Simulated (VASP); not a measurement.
# BeS5 (P4/mmm) in VASP: a series of runs

BeS5 is run at these levels: PBE; tasks: single point, relaxation of cell and atoms.

Everything below comes from runs of VASP 6.6.1. Logs are shortened: lines on timing, memory, paths and dates and some standing lists are left out, and cuts for length are marked.

## Step 1: The cell of the first run

The structure is tetragonal, space group P4/mmm (No. 123). Conventional cell: a = 5.353 Å, b = 5.353 Å, c = 4.327 Å, α = 90.00°, β = 90.00°, γ = 90.00°. Within 2.6 Å of Be (site symmetry 4/mmm) lie 6 S at 1.98 to 2.16 Å. Within 3.0 Å of S (site symmetry 4/mmm) lie 2 Be at 2.16 Å and 8 S at 2.93 Å. Within 2.6 Å of S (site symmetry m2m) lie 1 Be at 1.98 Å and 2 S at 2.56 Å.

The cell was generated, and may not be a known phase.

## Step 2: Single point, PBE

INCAR

```
  PREC = Accurate
  ENCUT = 520
  EDIFF = 1E-6
  ISMEAR = 0
  SIGMA = 0.1
  LREAL = F
  LASPH = T
  NELM = 80
  ALGO = Normal
  ISIF = 2
  LWAVE = F
  LCHARG = F
  GGA = PE
  NBANDS = 25
```

KPOINTS

```
Automatic mesh
0
Gamma
  4 4 4
```

POSCAR

```
BeS5
1.0
    5.3532323200      0.0000000000      0.0000000000
    0.0000000000      5.3532323200      0.0000000000
    0.0000000000      0.0000000000      4.3267026800
Be S
1 5
Direct
    0.5000000000      0.5000000000      0.0000000000
    0.5000000000      0.5000000000      0.5000000000
    0.2386429600      0.2386429600      0.0000000000
    0.7613570400      0.7613570400      0.0000000000
    0.7613570400      0.2386429600      0.0000000000
    0.2386429600      0.7613570400      0.0000000000
```

Potentials or basis: VASP PAW PBE potentials, release 64 (Be, S).

Started as:

```bash
$ cat potpaw_PBE.64/Be/POTCAR potpaw_PBE.64/S/POTCAR > POTCAR
$ mpirun -np 1 vasp_std > vasp.out
```

OUTCAR:

```text
PREC = Accurate
   ENCUT = 520
   EDIFF = 1E-6
   ISMEAR = 0
   LREAL = F
   LASPH = T
   NELM = 80
   ISIF = 2
   GGA = PE

 ion  position               nearest neighbor table
   1  0.500  0.500  0.000-   3 1.98   4 1.98   5 1.98   6 1.98   2 2.16   2 2.16
   2  0.500  0.500  0.500-   1 2.16   1 2.16
   3  0.239  0.239  0.000-   1 1.98   5 2.56   6 2.56
   4  0.761  0.761  0.000-   1 1.98   5 2.56   6 2.56
   5  0.761  0.239  0.000-   1 1.98   3 2.56   4 2.56
   6  0.239  0.761  0.000-   1 1.98   3 2.56   4 2.56

  LATTYP: Found a simple tetragonal cell.
 ALAT       =     5.3532323200
 C/A-ratio  =     0.8082411563

  Lattice vectors:

 A1 = (   5.3532323200,   0.0000000000,   0.0000000000)
 A2 = (   0.0000000000,   5.3532323200,   0.0000000000)
 A3 = (   0.0000000000,   0.0000000000,   4.3267026800)

Analysis of symmetry for initial positions (statically):
=====================================================================
 Subroutine PRICEL returns:
 Original cell was already a primitive cell.

 Routine SETGRP: Setting up the symmetry group for a
 simple tetragonal supercell.

 Subroutine GETGRP returns: Found 16 space group operations
 (whereof 16 operations were pure point group operations)
 out of a pool of 16 trial point group operations.

The static configuration has the point symmetry D_4h.

Analysis of symmetry for dynamics (positions and initial velocities):
=====================================================================
 Subroutine PRICEL returns:
 Original cell was already a primitive cell.

 Routine SETGRP: Setting up the symmetry group for a
 simple tetragonal supercell.

 Subroutine GETGRP returns: Found 16 space group operations
 (whereof 16 operations were pure point group operations)
 out of a pool of 16 trial point group operations.

The dynamic configuration has the point symmetry D_4h.

 Subroutine INISYM returns: Found 16 space group operations
 (whereof 16 operations are pure point group operations),
 and found     1 'primitive' translations

----------------------------------------------------------------------------------------

                                     Primitive cell

  volume of cell :     123.9907

  direct lattice vectors                    reciprocal lattice vectors
     5.353232320  0.000000000  0.000000000     0.186803027  0.000000000  0.000000000
     0.000000000  5.353232320  0.000000000     0.000000000  0.186803027  0.000000000
     0.000000000  0.000000000  4.326702680     0.000000000  0.000000000  0.231122884

  length of vectors
[... 89 lines left out ...]
   ISIF   =      2    stress and relaxation
   ISYM   =      2    0-nonsym 1-usesym 2-fastsym
   POTIM  = 0.5000    time-step for ionic-motion
   TEBEG  =    0.0;   TEEND  =   0.0 temperature during run
   PSTRESS=    0.0 pullay stress
   NELECT =      32.0000    total number of electrons
   NUPDOWN=      -1.0000    fix difference up-down
   EMIN   =  10.00;   EMAX   =-10.00  energy-range for DOS
   EFERMI =   0.00;   METHOD = LEGACY
   ISMEAR =     0;   SIGMA  =   0.10  broadening in eV -4-tet -1-fermi 0-gaus
   EFERMI_NEDOS =   21; number of points for ismear=-14 and -15
   IALGO  =     38    algorithm
   IMIX   =      4    mixing-type and parameters
     AMIX     =   0.40;   BMIX     =  1.00
     AMIX_MAG =   1.60;   BMIX_MAG =  1.00
  volume/ion in A,a.u.               =      20.67       139.46
  Fermi-wavevector in a.u.,A,eV,Ry     =   1.042306  1.969672 14.781383  1.086401
  Thomas-Fermi vector in A             =   2.176965
   LORBIT       =      0    0 simple, 1 ext, 2 COOP (PROOUT), +10 PAW based schemes
   GGA     = PE    functional components
   LHFCALC =     F    Hartree Fock is set to
   AEXX    =    0.0000 exact exchange contribution
   IVDW    =     0    specifies the selected vdW correction
   LEPSILON=     F    determine dielectric tensor
   LRPA    =     F    only Hartree local field effects (RPA)
 non-spin polarized calculation
 Gauss-broadening in eV      SIGMA  =   0.10
  energy-cutoff  :      520.00
  volume of cell :      123.99
 maximum number of plane-waves:      3372
 NGX is ok and might be reduce to    40

 number of electron      31.9999991 magnetization

 Free energy of the ion-electron system (eV)
  ---------------------------------------------------
  ext. energy  EPLUGINS =         0.00000000
  ---------------------------------------------------
  free energy    TOTEN  =       -20.04526578 eV

  energy without entropy =      -20.02537558  energy(sigma->0) =      -20.03532068

 E-fermi :   3.3502     XC(G=0):  -8.8353

 val. band max:        3.2663457325   @ k =   0.5000   0.2500   0.5000
 cond. band min:       3.3679462288   @ k =   0.2500   0.0000   0.2500
 fundamental gap:      0.1016004963
 Fermi energy:         3.3502360393

 k-point     1 :       0.0000    0.0000    0.0000
  band No.  band energies     occupation
      1     -12.2240      2.00000
      2      -9.5272      2.00000
      3      -9.5272      2.00000
      4      -8.6392      2.00000
      5      -6.7986      2.00000
      6      -3.2484      2.00000
[... 493 lines left out ...]
     24      11.6004      0.00000
     25      12.0290      0.00000

------------------------ aborting loop because EDIFF is reached ----------------------------------------

  FORCE on cell =-STRESS in cart. coord.  units (eV):
  Direction    XX          YY          ZZ          XY          YZ          ZX
  --------------------------------------------------------------------------------------
  -------------------------------------------------------------------------------------
  Total        3.2184403      3.2184403      2.9627703      0.0000000     -0.0000000     -0.0000000
  in kB       41.5878819     41.5878819     38.2841779      0.0000000     -0.0000000     -0.0000000
  external PRESSURE =      40.4866472 kB  Pullay stress =       0.0000000 kB

 VOLUME and BASIS-vectors are now :
 -----------------------------------------------------------------------------
  energy-cutoff  :      520.00
  volume of cell :      123.99
      direct lattice vectors                 reciprocal lattice vectors
     5.353232320  0.000000000  0.000000000     0.186803027  0.000000000  0.000000000
     0.000000000  5.353232320  0.000000000     0.000000000  0.186803027  0.000000000
     0.000000000  0.000000000  4.326702680     0.000000000  0.000000000  0.231122884

 POSITION                                       TOTAL-FORCE (eV/Angst)
 -----------------------------------------------------------------------------------
      2.67662      2.67662      0.00000         0.000000      0.000000     -0.000000
      2.67662      2.67662      2.16335         0.000000      0.000000     -0.000000
      1.27751      1.27751      0.00000        -1.477873     -1.477873     -0.000000
      4.07572      4.07572      0.00000         1.477873      1.477873      0.000000
      4.07572      1.27751      0.00000         1.477873     -1.477873     -0.000000
      1.27751      4.07572      0.00000        -1.477873      1.477873      0.000000
 -----------------------------------------------------------------------------------
    total drift:                               -0.000000     -0.000000      0.000000

  FREE ENERGIE OF THE ION-ELECTRON SYSTEM (eV)
  ---------------------------------------------------
  free  energy   TOTEN  =       -20.0452657774 eV

  energy  without entropy=      -20.0253755751  energy(sigma->0) =      -20.03532068
```

Wall time 59 s (1 thread of Intel Xeon 6975P-C (Granite Rapids), shared host); peak memory 0.22 GiB.

What came out:

| Quantity | Value |
| --- | --- |
| Free energy | -20.0453 eV |
| Pressure | 4.0 GPa |
| Largest force | 2.090 eV/Å |
| Band gap on the k mesh | zero (bands 16 and 17 overlap by 2.27 eV) |

Forces in eV/Å, atoms in the order of the input:
```
Be   0.000  0.000  0.000
S    0.000  0.000  0.000
S   -1.478 -1.478  0.000
S    1.478  1.478  0.000
S    1.478 -1.478  0.000
S   -1.478  1.478  0.000
```

Levels at points of the mesh, in eV from the Fermi level:
```csv
k point,band 14,band 15,band 16,band 17,band 18,band 19
"(0.00, 0.00, 0.00)",-1.04,-1.04,0.13,1.39,1.39,2.52
"(0.50, 0.00, 0.00)",-1.18,-1.01,-0.90,-0.50,-0.17,2.04
"(0.50, 0.50, 0.00)",-2.06,-1.74,-1.67,-1.67,-0.89,-0.89
"(0.00, 0.00, 0.50)",-0.42,0.60,0.60,1.37,1.37,2.56
"(0.50, 0.00, 0.50)",-1.73,-1.54,-0.27,-0.25,1.48,2.05
"(0.50, 0.50, 0.50)",-1.64,-1.51,-1.51,-1.18,0.65,0.65
```

Caveat: the k points lie up to 0.36 Å⁻¹ apart, too coarse for converged energies and pressures of a metal; forces of over 1 eV/Å act on the atoms, so gaps and moduli don't describe the material at rest.

## Step 3: Single point, PBE

This run uses another cell than the first one, of 34.20 Å³/atom.

INCAR is that of step 2.

KPOINTS is that of step 2.

POSCAR

```
BeS5
1.0
    7.4488863501      0.0000000000      0.0000000000
    0.0000000000      7.4488863501      0.0000000000
    0.0000000000      0.0000000000      3.6977167944
Be S
1 5
Direct
    0.5000000000      0.5000000000      0.0000000000
    0.5000000000      0.5000000000      0.5000000000
    0.1429475788      0.1429475788      0.0000000000
    0.8570524212      0.8570524212      0.0000000000
    0.8570524212      0.1429475788      0.0000000000
    0.1429475788      0.8570524212      0.0000000000
```

Potentials or basis: VASP PAW PBE potentials, release 64 (Be, S).

Started as:

```bash
$ cat potpaw_PBE.64/Be/POTCAR potpaw_PBE.64/S/POTCAR > POTCAR
$ mpirun -np 1 vasp_std > vasp.out
```

Wall time 90 s (1 thread of Intel Xeon 6975P-C (Granite Rapids), shared host); peak memory 0.3 GiB.

It converged, with:

```
Free energy            : -22.5056 eV
Pressure               : -0.2 GPa
Largest force          : 0.135 eV/Å
Band gap on the k mesh : zero (bands 16 and 17 overlap by 0.31 eV)
```

Forces in eV/Å, atoms in the order of the input:
```
Be   0.000  0.000  0.000
S    0.000  0.000  0.000
S   -0.095 -0.095  0.000
S    0.095  0.095  0.000
S    0.095 -0.095  0.000
S   -0.095  0.095  0.000
```

Stress tensor (GPa, compression positive):
```
-0.25  0.00  0.00
 0.00 -0.25  0.00
 0.00  0.00 -0.06
```

Levels at points of the mesh, in eV from the Fermi level:
| k point | band 12 | band 13 | band 14 | band 15 | band 16 | band 17 | band 18 | band 19 | band 20 | band 21 |
| --- | --- | --- | --- | --- | --- | --- | --- | --- | --- | --- |
| (0.00, 0.00, 0.00) | -3.05 | -3.05 | -1.70 | -1.70 | 0.25 | 0.25 | 0.65 | 2.44 | 2.46 | 2.99 |
| (0.50, 0.00, 0.00) | -3.31 | -3.22 | -1.70 | -1.70 | -0.24 | 0.23 | 0.64 | 2.33 | 2.80 | 3.13 |
| (0.50, 0.50, 0.00) | -3.15 | -3.15 | -1.70 | -1.70 | -0.06 | -0.06 | 0.64 | 1.78 | 2.15 | 3.91 |
| (0.00, 0.00, 0.50) | -3.32 | -3.32 | -2.11 | -2.11 | -0.78 | 0.49 | 0.49 | 1.86 | 1.86 | 2.64 |
| (0.50, 0.00, 0.50) | -3.30 | -3.28 | -2.24 | -2.17 | -0.68 | 0.26 | 0.52 | 1.34 | 1.67 | 2.62 |
| (0.50, 0.50, 0.50) | -3.35 | -3.35 | -2.10 | -2.10 | -0.81 | 0.10 | 0.10 | 2.05 | 2.05 | 2.46 |

Caveat: the k points lie up to 0.42 Å⁻¹ apart; semilocal functionals underestimate gaps, and a narrow one can read as zero.

## Step 4: Single point, PBE

This run uses another cell than the first one, of 34.16 Å³/atom.

INCAR

```
SYSTEM = BeS5
ALGO = Normal
EDIFF = 1E-6
ENCUT = 520
GGA = PE
ISIF = 2
ISMEAR = 0
LASPH = .TRUE.
LCHARG = .FALSE.
LREAL = .FALSE.
LWAVE = .FALSE.
NBANDS = 25
NELM = 80
PREC = Accurate
SIGMA = 0.1
```

KPOINTS

```
k-points
0
G
  4 4 6
  0 0 0
```

POSCAR

```
BeS5
1.0
    7.4548290339      0.0000000000      0.0000000000
    0.0000000000      7.4548290339      0.0000000000
    0.0000000000      0.0000000000      3.6882683180
Be S
1 5
Direct
    0.5000000000      0.5000000000      0.0000000000
    0.5000000000      0.5000000000      0.5000000000
    0.1427582612      0.1427582612      0.0000000000
    0.8572417388      0.8572417388      0.0000000000
    0.8572417388      0.1427582612      0.0000000000
    0.1427582612      0.8572417388      0.0000000000
```

Started as:

```bash
$ cat potpaw_PBE.64/Be/POTCAR potpaw_PBE.64/S/POTCAR > POTCAR
$ mpirun -np 1 vasp_std > vasp.out
```

Run time: 2 min. Hardware: 1 thread of Intel Xeon 6975P-C (Granite Rapids), shared host; peak memory 0.3 GiB.

The run converged. Its results:

| Item | Value |
| --- | --- |
| Free energy | -22.5293 eV |
| Pressure | -0.3 GPa |
| Largest force | 0.133 eV/Å |
| Band gap on the k mesh | zero (bands 16 and 17 overlap by 0.30 eV) |

Forces in eV/Å, atoms in the order of the input:
```
Be   0.000  0.000  0.000
S    0.000  0.000  0.000
S   -0.094 -0.094  0.000
S    0.094  0.094  0.000
S    0.094 -0.094  0.000
S   -0.094  0.094  0.000
```

Levels at points of the mesh, in eV from the Fermi level:
```tsv
k point	band 12	band 13	band 14	band 15	band 16	band 17	band 18	band 19	band 20	band 21
(0.00, 0.00, 0.00)	-3.09	-3.09	-1.85	-1.85	0.19	0.19	0.49	2.39	2.47	2.91
(0.50, 0.00, 0.00)	-3.33	-3.25	-1.86	-1.85	-0.30	0.16	0.48	2.27	2.83	3.05
(0.50, 0.50, 0.00)	-3.18	-3.18	-1.86	-1.86	-0.12	-0.12	0.48	1.76	2.09	3.89
(0.00, 0.00, 0.50)	-3.49	-3.49	-2.14	-2.14	-0.96	0.43	0.43	1.85	1.85	2.58
(0.50, 0.00, 0.50)	-3.48	-3.45	-2.26	-2.19	-0.85	0.20	0.46	1.32	1.67	2.56
(0.50, 0.50, 0.50)	-3.52	-3.52	-2.13	-2.13	-0.99	0.05	0.05	2.04	2.04	2.41
```

Caveat: semilocal functionals underestimate gaps, and a narrow one can read as zero.

## Step 5: Relaxation of cell and atoms, PBE

INCAR

```
PREC     = Accurate       # precision mode
ENCUT    = 600            # plane-wave cutoff, eV
EDIFF    = 1E-6           # SCF threshold, eV
ISMEAR   = 0              # smearing method
SIGMA    = 0.1            # smearing width, eV
LREAL    = F              # projectors in reciprocal space
LASPH    = T              # aspherical terms in the spheres
NELM     = 80             # most SCF steps
ALGO     = Normal         # electronic algorithm
ISIF     = 3              # what is computed and relaxed
LWAVE    = F              # write WAVECAR
LCHARG   = F              # write CHGCAR
GGA      = PE             # functional
IBRION   = 2              # ionic algorithm
NSW      = 90             # ionic steps
EDIFFG   = -0.04          # ionic threshold
```

KPOINTS

```
Automatic mesh
0
Gamma
  4 4 4
```

POSCAR

```
BeS5
1.0
    5.3532323200      0.0000000000      0.0000000000
    0.0000000000      5.3532323200      0.0000000000
    0.0000000000      0.0000000000      4.3267026800
Be S
1 5
Direct
    0.5000000000      0.5000000000      0.0000000000
    0.5000000000      0.5000000000      0.5000000000
    0.2386429600      0.2386429600      0.0000000000
    0.7613570400      0.7613570400      0.0000000000
    0.7613570400      0.2386429600      0.0000000000
    0.2386429600      0.7613570400      0.0000000000
```

Started as:

```bash
$ cat potpaw_PBE.64/Be/POTCAR potpaw_PBE.64/S/POTCAR > POTCAR
$ mpirun -np 1 vasp_std > vasp.out
```

Wall time 18 min (1 thread of Intel Xeon 6975P-C (Granite Rapids), shared host); peak memory 0.3 GiB.

The run converged. Its results:

| Quantity | Value |
| --- | --- |
| Free energy | -22.4696 eV |
| Relaxed volume | 31.15 Å³/atom |
| Relaxed cell | a = 7.099 Å, b = 7.099 Å, c = 3.709 Å, α = 90.00°, β = 90.00°, γ = 90.00° |
| Space group after relaxing (to 0.1 Å) | P4/mmm (No. 123) |
| Energy gained by relaxing | 403.9 meV/atom |
| Ionic steps | 24 |
| Pressure after relaxing | 0.0 GPa |
| Largest force after relaxing | 0.032 eV/Å |
| Band gap on the k mesh | zero (bands 16 and 17 overlap by 0.42 eV) |

Forces in eV/Å, atoms in the order of the input:
```
Be   0.000  0.000  0.000
S    0.000  0.000  0.000
S   -0.023 -0.023  0.000
S    0.023  0.023  0.000
S    0.023 -0.023  0.000
S   -0.023  0.023  0.000
```

Stress tensor (GPa, compression positive):
```
 0.12  0.00  0.00
 0.00  0.12  0.00
 0.00  0.00 -0.19
```

Step by step:
| step | energy change (eV) | largest force (eV/Å) | pressure (GPa) | volume (Å³) |
| --- | --- | --- | --- | --- |
| 1 | 0.0000 | 2.0900 | 4.08 | 123.99 |
| 2 | -0.6564 | 1.1622 | -2.04 | 133.67 |
| 3 | -0.7732 | 1.0367 | -3.66 | 138.19 |
| 4 | -0.8805 | 1.0732 | -5.42 | 147.53 |
| 5 | -1.3371 | 0.2888 | -0.86 | 138.44 |
| 6 | -1.3396 | 0.1279 | -1.30 | 139.00 |
| 7 | -1.5401 | 0.1075 | 0.10 | 133.98 |
| 8 | -1.6865 | 0.0607 | 2.37 | 127.86 |
| 9 | -1.2930 | 0.0538 | 10.89 | 115.26 |
| 10 | -1.7011 | 0.0513 | 3.13 | 126.20 |
| 11 | -1.8237 | 0.6829 | 1.17 | 129.76 |
| 12 | -1.8279 | 0.8606 | 0.75 | 130.69 |
| 13 | -1.9611 | 0.7907 | 0.32 | 135.29 |
| 14 | -2.2629 | 0.2518 | 1.12 | 149.15 |
| 15 | -1.5602 | 3.2383 | 8.84 | 176.69 |
| 16 | -2.2630 | 0.7944 | 3.31 | 154.77 |
| 17 | -2.3154 | 0.5403 | 2.55 | 160.17 |
| 18 | -2.3751 | 0.0177 | 1.27 | 173.21 |
| 19 | -2.3812 | 0.1640 | 0.90 | 178.36 |
| 20 | -2.4039 | 0.1374 | 0.56 | 181.02 |
| 21 | -2.4204 | 0.0517 | -0.28 | 189.12 |
| 22 | -2.4230 | 0.0729 | -0.08 | 186.97 |
| 23 | -2.4230 | 0.0747 | -0.07 | 186.80 |
| 24 | -2.4236 | 0.0321 | 0.02 | 186.90 |

Final structure:
```xyz
6
Lattice="7.0986 0.0000 0.0000 0.0000 7.0986 0.0000 0.0000 0.0000 3.7090" Properties=species:S:1:pos:R:3 pbc="T T T"
Be    3.5493    3.5493    0.0000
S     3.5493    3.5493    1.8545
S     1.0621    1.0621    0.0000
S     6.0364    6.0364    3.7090
S     6.0364    1.0621    0.0000
S     1.0621    6.0364    0.0000
```

Levels at points of the mesh, in eV from the Fermi level:
| k point | band 13 | band 14 | band 15 | band 16 | band 17 | band 18 | band 19 | band 20 |
| --- | --- | --- | --- | --- | --- | --- | --- | --- |
| (0.00, 0.00, 0.00) | -2.80 | -1.72 | -1.72 | 0.37 | 0.37 | 0.65 | 2.55 | 2.56 |
| (0.50, 0.00, 0.00) | -3.05 | -1.73 | -1.72 | -0.31 | 0.34 | 0.64 | 2.38 | 3.28 |
| (0.50, 0.50, 0.00) | -2.96 | -1.73 | -1.73 | -0.02 | -0.02 | 0.64 | 1.71 | 2.11 |
| (0.00, 0.00, 0.50) | -3.35 | -1.98 | -1.98 | -0.75 | 0.56 | 0.56 | 2.05 | 2.05 |
| (0.50, 0.00, 0.50) | -3.26 | -2.22 | -2.09 | -0.55 | 0.21 | 0.61 | 1.24 | 1.75 |
| (0.50, 0.50, 0.50) | -3.39 | -1.96 | -1.96 | -0.79 | -0.02 | -0.02 | 2.33 | 2.33 |

Caveat: the k points lie up to 0.42 Å⁻¹ apart in the final cell; the volume moved by over 15 % at a fixed basis, so the end points are rough; semilocal functionals underestimate gaps, and a narrow one can read as zero.

## Step 6: The runs side by side

```csv
task,cell,k mesh,cutoff (eV),gap on the mesh (eV),pressure (GPa),largest force (eV/Å)
single point,"a = 5.353, b = 5.353, c = 4.327 Å, 6 atoms, atomic positions A",4 × 4 × 4,520,none,4.0,2.09
single point,"a = 7.449, b = 7.449, c = 3.698 Å, 6 atoms, atomic positions B",4 × 4 × 4,520,none,-0.2,0.13
single point,"a = 7.455, b = 7.455, c = 3.688 Å, 6 atoms, atomic positions C",4 × 4 × 6,520,none,-0.3,0.13
relaxation of cell and atoms,"relaxed from a = 5.353, b = 5.353, c = 4.327 Å, 6 atoms, atomic positions A",4 × 4 × 4,600,none,0.0,0.03
```

Alike in all rows: level PBE; potentials or basis VASP PAW PBE potentials, release 64 (Be, S); no spin polarisation; smearing gaussian 0.1 eV.

Caveats: some runs use coarse meshes; semilocal functionals underestimate gaps, and a narrow one can read as zero (at least some runs); forces of over 1 eV/Å act on the atoms, so gaps and moduli don't describe the material at rest (at least some runs); the volume moved by over 15 % at a fixed basis, so the end points are rough (at least some runs).

Absolute energies hang on the potentials; compare differences alone.

The gap in the log of VASP goes by the Fermi energy; the results here count the filled bands.